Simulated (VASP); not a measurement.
# PbSe (Fm-3m) in VASP: single point with PBE

Aim: the single point of PbSe with PBE.

All numbers are computed with VASP 6.6.1; they aren't measurements. Logs are shortened: lines on timing, memory, paths and dates and some standing lists are left out, and cuts for length are marked.

## 1. The cell of the first run

The structure is cubic, space group Fm-3m (No. 225). The conventional cell has a = 6.218 Å, b = 6.218 Å, c = 6.218 Å, α = 90.00°, β = 90.00°, γ = 90.00°. Pb (site symmetry m-3m) has 6 Se at 3.11 Å within 4.1 Å. Within 4.1 Å of Se (site symmetry m-3m) lie 6 Pb at 3.11 Å.

## 2. Single point, PBE

Input file INCAR:

```
ALGO = Normal
EDIFF = 1E-6
ENCUT = 500
GGA = PE
GGA_COMPAT = F
ISIF = 2
ISMEAR = 0
LASPH = T
LCHARG = F
LREAL = F
LWAVE = F
NBANDS = 17
NELM = 120
PREC = Accurate
SIGMA = 0.02
```

Input file KPOINTS:

```
k-points
0
Gamma
  10 10 10
```

Input file POSCAR:

```
PbSe
1.0
    0.0000000000      3.1088964162      3.1088964162
    3.1088964162      0.0000000000      3.1088964162
    3.1088964162      3.1088964162      0.0000000000
Pb Se
1 1
Direct
    0.0000000000      0.0000000000      0.0000000000
    0.5000000000      0.5000000000      0.5000000000
```

Potentials or basis: VASP PAW PBE potentials, release 64 (Pb_d, Se).

Command:

```bash
cat potpaw_PBE.64/Pb_d/POTCAR potpaw_PBE.64/Se/POTCAR > POTCAR
mpirun -np 1 vasp_std > vasp.out
```

OUTCAR:

```text
EDIFF = 1E-6
   ENCUT = 500
   GGA = PE
   ISIF = 2
   ISMEAR = 0
   LASPH = T
   LREAL = F
   NELM = 120
   PREC = Accurate

 ion  position               nearest neighbor table
   1  0.000  0.000  0.000-   2 3.11   2 3.11   2 3.11   2 3.11   2 3.11   2 3.11
   2  0.500  0.500  0.500-   1 3.11   1 3.11   1 3.11   1 3.11   1 3.11   1 3.11

  LATTYP: Found a face centered cubic cell.
 ALAT       =     6.2177928324

  Lattice vectors:

 A1 = (   0.0000000000,   3.1088964162,   3.1088964162)
 A2 = (   3.1088964162,   0.0000000000,   3.1088964162)
 A3 = (   3.1088964162,   3.1088964162,   0.0000000000)

Analysis of symmetry for initial positions (statically):
=====================================================================
 Subroutine PRICEL returns:
 Original cell was already a primitive cell.

 Routine SETGRP: Setting up the symmetry group for a
 face centered cubic supercell.

 Subroutine GETGRP returns: Found 48 space group operations
 (whereof 48 operations were pure point group operations)
 out of a pool of 48 trial point group operations.

The static configuration has the point symmetry O_h .

Analysis of symmetry for dynamics (positions and initial velocities):
=====================================================================
 Subroutine PRICEL returns:
 Original cell was already a primitive cell.

 Routine SETGRP: Setting up the symmetry group for a
 face centered cubic supercell.

 Subroutine GETGRP returns: Found 48 space group operations
 (whereof 48 operations were pure point group operations)
 out of a pool of 48 trial point group operations.

The dynamic configuration has the point symmetry O_h .

 Subroutine INISYM returns: Found 48 space group operations
 (whereof 48 operations are pure point group operations),
 and found     1 'primitive' translations

----------------------------------------------------------------------------------------

                                     Primitive cell

  volume of cell :      60.0964

  direct lattice vectors                    reciprocal lattice vectors
     0.000000000  3.108896416  3.108896416    -0.160828774  0.160828774  0.160828774
     3.108896416  0.000000000  3.108896416     0.160828774 -0.160828774  0.160828774
     3.108896416  3.108896416  0.000000000     0.160828774  0.160828774 -0.160828774

  length of vectors
     4.396643476  4.396643476  4.396643476     0.278563608  0.278563608  0.278563608

  position of ions in fractional coordinates (direct lattice)
     0.000000000  0.000000000  0.000000000
     0.500000000  0.500000000  0.500000000

  ion indices of the primitive-cell ions
   primitive index   ion index
                 1           1
                 2           2

----------------------------------------------------------------------------------------

 KPOINTS: k-points

Automatic generation of k-mesh.
 Grid dimensions read from file:
 generate k-points for:   10   10   10

 Generating k-lattice:

  Cartesian coordinates                     Fractional coordinates (reciprocal lattice)
    -0.016082877  0.016082877  0.016082877     0.100000000  0.000000000  0.000000000
     0.016082877 -0.016082877  0.016082877     0.000000000  0.100000000  0.000000000
     0.016082877  0.016082877 -0.016082877     0.000000000  0.000000000  0.100000000

  Length of vectors
     0.027856361  0.027856361  0.027856361

  Shift w.r.t. Gamma in fractional coordinates (k-lattice)
     0.000000000  0.000000000  0.000000000

 Subroutine IBZKPT returns following result:
 ===========================================

 Found     47 irreducible k-points:

 Following reciprocal coordinates:
            Coordinates               Weight
  0.000000  0.000000  0.000000      1.000000
  0.100000  0.000000  0.000000      8.000000
  0.200000  0.000000  0.000000      8.000000
  0.300000  0.000000  0.000000      8.000000
  0.400000  0.000000  0.000000      8.000000
  0.500000  0.000000  0.000000      4.000000
[... 16 lines left out ...]
  0.300000  0.300000  0.000000      6.000000
  0.400000  0.300000  0.000000     24.000000
 [... further k-points ...]
   k-points           NKPTS =     47   k-points in BZ     NKDIM =     47   number of bands    NBANDS=     17
   number of dos      NEDOS =    301   number of ions     NIONS =      2
   total plane-waves  NPLWV =  32768
   dimension x,y,z NGX =    32 NGY =   32 NGZ =   32
   dimension x,y,z NGXF=    64 NGYF=   64 NGZF=   64
   ions per type =               1   1
   NGX,Y,Z   is equivalent  to a cutoff of  12.10, 12.10, 12.10 a.u.
   NGXF,Y,Z  is equivalent  to a cutoff of  24.20, 24.20, 24.20 a.u.
 SYSTEM =  unknown system
   PREC   = accura    normal or accurate (medium, high low for compatibility)
   ISTART =      0    job   : 0-new  1-cont  2-samecut
   ICHARG =      2    charge: 1-file 2-atom 10-const
   ISPIN  =      1    spin polarized calculation?
   LNONCOLLINEAR =      F non collinear calculations
   LSORBIT =      F    spin-orbit coupling
   LASPH  =      T    aspherical Exc in radial PAW
   ENCUT  =  500.0 eV  36.75 Ry    6.06 a.u.   8.02  8.02  8.02*2*pi/ulx,y,z
   NELM   =    120;   NELMIN=  2; NELMDL= -5     # of ELM steps
   EDIFF  = 0.1E-05   stopping-criterion for ELM
   LREAL  =      F    real-space projection
   EDIFFG = 0.1E-04   stopping-criterion for IOM
   NSW    =      0    number of steps for IOM
   IBRION =     -1    ionic relax: 0-MD 1-quasi-New 2-CG
   NFREE  =      0    steps in history (QN), initial steepest desc. (CG)
   ISIF   =      2    stress and relaxation
   ISYM   =      2    0-nonsym 1-usesym 2-fastsym
   POTIM  = 0.5000    time-step for ionic-motion
   TEBEG  =    0.0;   TEEND  =   0.0 temperature during run
   PSTRESS=    0.0 pullay stress
   NELECT =      20.0000    total number of electrons
   NUPDOWN=      -1.0000    fix difference up-down
   EMIN   =  10.00;   EMAX   =-10.00  energy-range for DOS
   EFERMI =   0.00;   METHOD = LEGACY
   ISMEAR =     0;   SIGMA  =   0.02  broadening in eV -4-tet -1-fermi 0-gaus
   EFERMI_NEDOS =   21; number of points for ismear=-14 and -15
   IALGO  =     38    algorithm
   IMIX   =      4    mixing-type and parameters
     AMIX     =   0.40;   BMIX     =  1.00
     AMIX_MAG =   1.60;   BMIX_MAG =  1.00
  volume/ion in A,a.u.               =      30.05       202.78
  Fermi-wavevector in a.u.,A,eV,Ry     =   1.134493  2.143881 17.511717  1.287075
  Thomas-Fermi vector in A             =   2.271197
   LORBIT       =      0    0 simple, 1 ext, 2 COOP (PROOUT), +10 PAW based schemes
   GGA     = PE    functional components
   LHFCALC =     F    Hartree Fock is set to
   AEXX    =    0.0000 exact exchange contribution
   IVDW    =     0    specifies the selected vdW correction
   LEPSILON=     F    determine dielectric tensor
   LRPA    =     F    only Hartree local field effects (RPA)
 non-spin polarized calculation
 Gauss-broadening in eV      SIGMA  =   0.02
  energy-cutoff  :      500.00
  volume of cell :       60.10
 maximum number of plane-waves:      1542
   NGX = 17   NGY = 17   NGZ = 17

 number of electron      19.9999995 magnetization

 Free energy of the ion-electron system (eV)
  ---------------------------------------------------
  ext. energy  EPLUGINS =         0.00000000
  ---------------------------------------------------
  free energy    TOTEN  =        -8.19818598 eV

  energy without entropy =       -8.19818598  energy(sigma->0) =       -8.19818598

 E-fermi :   4.6380     XC(G=0):  -9.3151

 val. band max:        4.4675873319   @ k =   0.5000   0.0000   0.0000
 cond. band min:       4.9053153216   @ k =   0.5000   0.0000   0.0000
 fundamental gap:      0.4377279898
 Fermi energy:         4.6379518051

 k-point     1 :       0.0000    0.0000    0.0000
  band No.  band energies     occupation
      1     -12.2662      2.00000
      2     -12.2662      2.00000
      3     -12.2662      2.00000
      4     -12.2600      2.00000
      5     -12.2600      2.00000
      6      -8.7061      2.00000
[... 9 lines left out ...]
     16      11.1172      0.00000
     17      12.6184      0.00000

 k-point     2 :       0.1000    0.0000    0.0000
  band No.  band energies     occupation
      1     -12.2658      2.00000
      2     -12.2651      2.00000
      3     -12.2651      2.00000
      4     -12.2604      2.00000
      5     -12.2604      2.00000
      6      -8.6362      2.00000
[... 9 lines left out ...]
     16      11.3328      0.00000
     17      13.3423      0.00000

 k-point     3 :       0.2000    0.0000    0.0000
  band No.  band energies     occupation
      1     -12.2683      2.00000
      2     -12.2683      2.00000
      3     -12.2649      2.00000
      4     -12.2553      2.00000
      5     -12.2553      2.00000
      6      -8.4378      2.00000
[... 9 lines left out ...]
     16      11.8917      0.00000
     17      14.7384      0.00000

 k-point     4 :       0.3000    0.0000    0.0000
  band No.  band energies     occupation
      1     -12.2740      2.00000
      2     -12.2740      2.00000
      3     -12.2640      2.00000
      4     -12.2471      2.00000
      5     -12.2471      2.00000
      6      -8.1525      2.00000
[... 9 lines left out ...]
     16      12.7444      0.00000
     17      16.0185      0.00000
[... 343 lines left out ...]
      1     -12.2783      2.00000
      2     -12.2718      2.00000
      3     -12.2618      2.00000
      4     -12.2527      2.00000
      5     -12.2460      2.00000
      6      -8.0524      2.00000
[... 9 lines left out ...]
     16      13.9394      0.00000
     17      14.6107      0.00000

 k-point    23 :       0.3000    0.3000    0.0000
  band No.  band energies     occupation
      1     -12.3136      2.00000
      2     -12.2758      2.00000
      3     -12.2497      2.00000
      4     -12.2425      2.00000
      5     -12.2425      2.00000
      6      -7.9569      2.00000
[... 9 lines left out ...]
     16      14.4911      0.00000
     17      14.9838      0.00000

 k-point    24 :       0.4000    0.3000    0.0000
  band No.  band energies     occupation
      1     -12.3267      2.00000
      2     -12.2757      2.00000
      3     -12.2511      2.00000
      4     -12.2385      2.00000
      5     -12.2362      2.00000
      6      -7.7415      2.00000
[... 9 lines left out ...]
     16      15.1657      0.00000
     17      15.8805      0.00000

 [... further k-points ...]
[... 5 lines left out ...]
  --------------------------------------------------------------------------------------
  -------------------------------------------------------------------------------------
  Total       -0.0058900     -0.0058900     -0.0058900      0.0000000      0.0000000     -0.0000000
  in kB       -0.1570273     -0.1570273     -0.1570273      0.0000000      0.0000000     -0.0000000
  external PRESSURE =      -0.1570273 kB  Pullay stress =       0.0000000 kB

 VOLUME and BASIS-vectors are now :
 -----------------------------------------------------------------------------
  energy-cutoff  :      500.00
  volume of cell :       60.10
      direct lattice vectors                 reciprocal lattice vectors
     0.000000000  3.108896416  3.108896416    -0.160828774  0.160828774  0.160828774
     3.108896416  0.000000000  3.108896416     0.160828774 -0.160828774  0.160828774
     3.108896416  3.108896416  0.000000000     0.160828774  0.160828774 -0.160828774

 POSITION                                       TOTAL-FORCE (eV/Angst)
 -----------------------------------------------------------------------------------
      0.00000      0.00000      0.00000        -0.000000     -0.000000      0.000000
      3.10890      3.10890      3.10890         0.000000      0.000000     -0.000000
 -----------------------------------------------------------------------------------
    total drift:                                0.000000     -0.000000     -0.000000

  FREE ENERGIE OF THE ION-ELECTRON SYSTEM (eV)
  ---------------------------------------------------
  free  energy   TOTEN  =        -8.1981859846 eV

  energy  without entropy=       -8.1981859846  energy(sigma->0) =       -8.19818598
```

Wall time 23 s (1 thread of Intel Xeon 8481C, shared host); peak memory 0.2 GiB.

What came out:

```yaml
Free_energy: -8.1982 eV
Pressure: 0.0 GPa
Band_gap_on_the_k_mesh: 0.44 eV
```

Caveat: spin-orbit coupling is left out, which moves the levels of the heavy elements. A k mesh can miss the band edges.
